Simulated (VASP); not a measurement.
NbAu2, 3 atoms in the cell. The typed cell holds 3 atoms: a = 4.610 Å, b = 4.610 Å, c = 2.720 Å, α = 90.00°, β = 90.00°, γ = 120.00°. 

- Program: VASP 6.6.1
- Task: single point
- Functional: PBEsol
- Potentials or basis: VASP PAW PBE potentials, release 64 (Nb_sv, Au)
- Cutoff: 520 eV
- k mesh: 5 × 5 × 7
- Occupations: fermi-dirac, width 0.08 eV
- Spin: no spin polarisation
- Dipole correction: no
- Further INCAR settings: ALGO = Normal; EDIFF = 1e-06; NBANDS = 24

Potentials or basis: VASP PAW PBE potentials, release 64 (Nb_sv, Au).

The run is started by

```bash
$ cat potpaw_PBE.64/Nb_sv/POTCAR potpaw_PBE.64/Au/POTCAR > POTCAR
$ mpirun -np 1 vasp_std > vasp.out
```

Hardware: 1 thread of AMD EPYC 7R13, on a shared host.

Task: Estimate the wall time of this run.

Result: Wall time 2.2 min on 1 thread of AMD EPYC 7R13 (shared host), peak memory 0.24 GiB. Counts: scf iterations 13, k points 88.
